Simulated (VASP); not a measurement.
# BeCd3O4 in VASP: further runs, part 2 of 2

VASP 6.6.1. The steps go on from the part before.

### Step 3. Single point, PBE

File INCAR:

```
PREC     = Accurate       # precision mode
ENCUT    = 700            # plane-wave cutoff, eV
EDIFF    = 1E-6           # SCF threshold, eV
ISMEAR   = -1             # smearing method
SIGMA    = 0.15           # smearing width, eV
LREAL    = False          # projectors in reciprocal space
LASPH    = True           # aspherical terms in the spheres
NELM     = 120            # most SCF steps
ALGO     = Normal         # electronic algorithm
ISIF     = 2              # what is computed and relaxed
LWAVE    = False          # write WAVECAR
LCHARG   = False          # write CHGCAR
GGA      = PE             # functional
NBANDS   = 53             # bands
GGA_COMPAT= False
```

File KPOINTS:

```
Automatic mesh
0
Gamma
  8 8 8
```

File POSCAR:

```
BeCd3O4
1.0
    4.7772142036      0.0000000000      0.0000000000
    0.0000000000      4.7772142036      0.0000000000
    0.0000000000      0.0000000000      4.7772142036
Be Cd O
1 3 4
Direct
    0.0000000000      0.0000000000      0.0000000000
    0.0000000000      0.5000000000      0.5000000000
    0.5000000000      0.5000000000      0.0000000000
    0.5000000000      0.0000000000      0.5000000000
    0.7949614050      0.7949614050      0.2050385950
    0.7949614050      0.2050385950      0.7949614050
    0.2050385950      0.7949614050      0.7949614050
    0.2050385950      0.2050385950      0.2050385950
```

Potentials or basis: VASP PAW PBE potentials, release 64 (Be, Cd_sv_GW, O).

Command:

```console
cat potpaw_PBE.64/Be/POTCAR potpaw_PBE.64/Cd_sv_GW/POTCAR potpaw_PBE.64/O/POTCAR > POTCAR
mpirun -np 1 vasp_std > vasp.out
```

OUTCAR:

```text
PREC = Accurate
   ENCUT = 700
   EDIFF = 1E-6
   ISMEAR = -1
   LREAL = False
   LASPH = True
   NELM = 120
   ISIF = 2
   GGA = PE

 ion  position               nearest neighbor table
   1  0.000  0.000  0.000-   5 1.70   6 1.70   7 1.70   8 1.70
   2  0.000  0.500  0.500-   5 2.22   6 2.22   7 2.22   8 2.22
   3  0.500  0.500  0.000-   5 2.22   6 2.22   7 2.22   8 2.22
   4  0.500  0.000  0.500-   5 2.22   6 2.22   7 2.22   8 2.22
   5  0.795  0.795  0.205-   1 1.70   2 2.22   3 2.22   4 2.22
   6  0.795  0.205  0.795-   1 1.70   2 2.22   3 2.22   4 2.22
   7  0.205  0.795  0.795-   1 1.70   2 2.22   3 2.22   4 2.22
   8  0.205  0.205  0.205-   1 1.70   2 2.22   3 2.22   4 2.22

  LATTYP: Found a simple cubic cell.
 ALAT       =     4.7772142036

  Lattice vectors:

 A1 = (   4.7772142036,   0.0000000000,   0.0000000000)
 A2 = (   0.0000000000,   4.7772142036,   0.0000000000)
 A3 = (   0.0000000000,   0.0000000000,   4.7772142036)

Analysis of symmetry for initial positions (statically):
=====================================================================
 Subroutine PRICEL returns:
 Original cell was already a primitive cell.

 Routine SETGRP: Setting up the symmetry group for a
 simple cubic supercell.

 Subroutine GETGRP returns: Found 24 space group operations
 (whereof 24 operations were pure point group operations)
 out of a pool of 48 trial point group operations.

The static configuration has the point symmetry T_d .

Analysis of symmetry for dynamics (positions and initial velocities):
=====================================================================
 Subroutine PRICEL returns:
 Original cell was already a primitive cell.

 Routine SETGRP: Setting up the symmetry group for a
 simple cubic supercell.

 Subroutine GETGRP returns: Found 24 space group operations
 (whereof 24 operations were pure point group operations)
 out of a pool of 48 trial point group operations.

The dynamic configuration has the point symmetry T_d .

 Subroutine INISYM returns: Found 24 space group operations
 (whereof 24 operations are pure point group operations),
 and found     1 'primitive' translations

----------------------------------------------------------------------------------------

                                     Primitive cell

  volume of cell :     109.0245

  direct lattice vectors                    reciprocal lattice vectors
     4.777214204  0.000000000  0.000000000     0.209327017  0.000000000  0.000000000
     0.000000000  4.777214204  0.000000000     0.000000000  0.209327017  0.000000000
     0.000000000  0.000000000  4.777214204     0.000000000  0.000000000  0.209327017

  length of vectors
     4.777214204  4.777214204  4.777214204     0.209327017  0.209327017  0.209327017

  position of ions in fractional coordinates (direct lattice)
     0.000000000  0.000000000  0.000000000
     0.000000000  0.500000000  0.500000000
     0.500000000  0.500000000  0.000000000
     0.500000000  0.000000000  0.500000000
     0.794961405  0.794961405  0.205038595
     0.794961405  0.205038595  0.794961405
     0.205038595  0.794961405  0.794961405
[... 43 lines left out ...]
  0.250000  0.000000  0.000000      6.000000
  0.375000  0.000000  0.000000      6.000000
  0.500000  0.000000  0.000000      3.000000
  0.125000  0.125000  0.000000     12.000000
[... 16 lines left out ...]
  0.375000  0.375000  0.125000     24.000000
  0.500000  0.375000  0.125000     24.000000
 [... further k-points ...]
   k-points           NKPTS =     35   k-points in BZ     NKDIM =     35   number of bands    NBANDS=     53
   number of dos      NEDOS =    301   number of ions     NIONS =      8
   total plane-waves  NPLWV =  74088
   dimension x,y,z NGX =    42 NGY =   42 NGZ =   42
   dimension x,y,z NGXF=    84 NGYF=   84 NGZF=   84
   ions per type =               1   3   4
   NGX,Y,Z   is equivalent  to a cutoff of  14.62, 14.62, 14.62 a.u.
   NGXF,Y,Z  is equivalent  to a cutoff of  29.23, 29.23, 29.23 a.u.
 SYSTEM =  unknown system
   PREC   = accura    normal or accurate (medium, high low for compatibility)
   ISTART =      0    job   : 0-new  1-cont  2-samecut
   ICHARG =      2    charge: 1-file 2-atom 10-const
   ISPIN  =      1    spin polarized calculation?
   LNONCOLLINEAR =      F non collinear calculations
   LSORBIT =      F    spin-orbit coupling
   LASPH  =      T    aspherical Exc in radial PAW
   ENCUT  =  700.0 eV  51.45 Ry    7.17 a.u.  10.31 10.31 10.31*2*pi/ulx,y,z
   NELM   =    120;   NELMIN=  2; NELMDL= -5     # of ELM steps
   EDIFF  = 0.1E-05   stopping-criterion for ELM
   LREAL  =      F    real-space projection
   EDIFFG = 0.1E-04   stopping-criterion for IOM
   NSW    =      0    number of steps for IOM
   IBRION =     -1    ionic relax: 0-MD 1-quasi-New 2-CG
   NFREE  =      0    steps in history (QN), initial steepest desc. (CG)
   ISIF   =      2    stress and relaxation
   ISYM   =      2    0-nonsym 1-usesym 2-fastsym
   POTIM  = 0.5000    time-step for ionic-motion
   TEBEG  =    0.0;   TEEND  =   0.0 temperature during run
   PSTRESS=    0.0 pullay stress
   NELECT =      86.0000    total number of electrons
   NUPDOWN=      -1.0000    fix difference up-down
   EMIN   =  10.00;   EMAX   =-10.00  energy-range for DOS
   EFERMI =   0.00;   METHOD = LEGACY
   ISMEAR =    -1;   SIGMA  =   0.15  broadening in eV -4-tet -1-fermi 0-gaus
   EFERMI_NEDOS =   21; number of points for ismear=-14 and -15
   IALGO  =     38    algorithm
   IMIX   =      4    mixing-type and parameters
     AMIX     =   0.40;   BMIX     =  1.00
     AMIX_MAG =   1.60;   BMIX_MAG =  1.00
  volume/ion in A,a.u.               =      13.63        91.97
  Fermi-wavevector in a.u.,A,eV,Ry     =   1.512631  2.858458 31.130836  2.288052
  Thomas-Fermi vector in A             =   2.622529
   LORBIT       =      0    0 simple, 1 ext, 2 COOP (PROOUT), +10 PAW based schemes
   GGA     = PE    functional components
   LHFCALC =     F    Hartree Fock is set to
   AEXX    =    0.0000 exact exchange contribution
   IVDW    =     0    specifies the selected vdW correction
   LEPSILON=     F    determine dielectric tensor
   LRPA    =     F    only Hartree local field effects (RPA)
 non-spin polarized calculation
  energy-cutoff  :      700.00
  volume of cell :      109.02
 maximum number of plane-waves:      4632
 NGX is ok and might be reduce to    42

 number of electron      85.9999990 magnetization

 Free energy of the ion-electron system (eV)
  ---------------------------------------------------
  ext. energy  EPLUGINS =         0.00000000
  ---------------------------------------------------
  free energy    TOTEN  =       -36.86855276 eV

  energy without entropy =      -36.84859399  energy(sigma->0) =      -36.85857338

 E-fermi :   3.7383     XC(G=0): -10.6821

 val. band max:        3.3286479349   @ k =   0.0000   0.0000   0.0000
 cond. band min:       3.8100697917   @ k =   0.1250   0.0000   0.0000
 fundamental gap:      0.4814218568
 Fermi energy:         3.7382853777

 k-point     1 :       0.0000    0.0000    0.0000
  band No.  band energies     occupation
      1     -97.3216      2.00000
      2     -97.3209      2.00000
      3     -97.3209      2.00000
      4     -58.5139      2.00000
      5     -58.5139      2.00000
      6     -58.5139      2.00000
[... 1333 lines left out ...]
     52      13.9538      0.00000
     53      14.3369      0.00000

 [... further k-points ...]

------------------------ aborting loop because EDIFF is reached ----------------------------------------

  FORCE on cell =-STRESS in cart. coord.  units (eV):
  Direction    XX          YY          ZZ          XY          YZ          ZX
  --------------------------------------------------------------------------------------
  -------------------------------------------------------------------------------------
  Total       -0.0566035     -0.0566035     -0.0566035     -0.0000000      0.0000000      0.0000000
  in kB       -0.8318212     -0.8318212     -0.8318212     -0.0000000      0.0000000      0.0000000
  external PRESSURE =      -0.8318212 kB  Pullay stress =       0.0000000 kB

 VOLUME and BASIS-vectors are now :
 -----------------------------------------------------------------------------
  energy-cutoff  :      700.00
  volume of cell :      109.02
      direct lattice vectors                 reciprocal lattice vectors
     4.777214204  0.000000000  0.000000000     0.209327017  0.000000000  0.000000000
     0.000000000  4.777214204  0.000000000     0.000000000  0.209327017  0.000000000
     0.000000000  0.000000000  4.777214204     0.000000000  0.000000000  0.209327017

 POSITION                                       TOTAL-FORCE (eV/Angst)
 -----------------------------------------------------------------------------------
      0.00000      0.00000      0.00000         0.000000      0.000000      0.000000
      0.00000      2.38861      2.38861        -0.000000      0.000000     -0.000000
      2.38861      2.38861      0.00000        -0.000000     -0.000000     -0.000000
      2.38861      0.00000      2.38861         0.000000     -0.000000      0.000000
      3.79770      3.79770      0.97951        -0.003511     -0.003511      0.003511
      3.79770      0.97951      3.79770        -0.003511      0.003511     -0.003511
      0.97951      3.79770      3.79770         0.003511     -0.003511     -0.003511
      0.97951      0.97951      0.97951         0.003511      0.003511      0.003511
 -----------------------------------------------------------------------------------
    total drift:                               -0.000000     -0.000000     -0.000000

  FREE ENERGIE OF THE ION-ELECTRON SYSTEM (eV)
  ---------------------------------------------------
  free  energy   TOTEN  =       -36.8685527618 eV

  energy  without entropy=      -36.8485939936  energy(sigma->0) =      -36.85857338
```

Wall time 5.8 min (1 thread of Intel Xeon Platinum 8488C (Sapphire Rapids), shared host); peak memory 0.43 GiB.

Results:

```
Free energy            : -36.8686 eV
Pressure               : -0.1 GPa
Largest force          : 0.006 eV/Å
Band gap on the k mesh : 0.02 eV (least direct gap 0.58 eV)
```

Forces on the atoms (eV/Å):
```
Be   0.000  0.000  0.000
Cd   0.000  0.000  0.000
Cd   0.000  0.000  0.000
Cd   0.000  0.000  0.000
O   -0.004 -0.004  0.004
O   -0.004  0.004 -0.004
O    0.004 -0.004 -0.004
O    0.004  0.004  0.004
```

Levels at points of the mesh, in eV from the valence-band top:
| k point | band 41 | band 42 | band 43 | band 44 | band 45 | band 46 |
| --- | --- | --- | --- | --- | --- | --- |
| (0.00, 0.00, 0.00) | -0.57 | -0.57 | -0.57 | 0.02 | 5.03 | 5.03 |
| (0.50, 0.00, 0.00) | -1.32 | -0.60 | -0.60 | 2.49 | 3.06 | 6.44 |
| (0.50, 0.50, 0.00) | -1.07 | -1.07 | 0.00 | 2.76 | 4.58 | 4.58 |
| (0.50, 0.50, 0.50) | -0.70 | -0.58 | -0.58 | 2.96 | 4.17 | 4.17 |

Caveat: the smearing spreads over this small gap; semilocal functionals underestimate gaps, and a narrow one can read as zero. A k mesh can miss the band edges.

The gap in the log of VASP goes by the Fermi energy; the results here count the filled bands.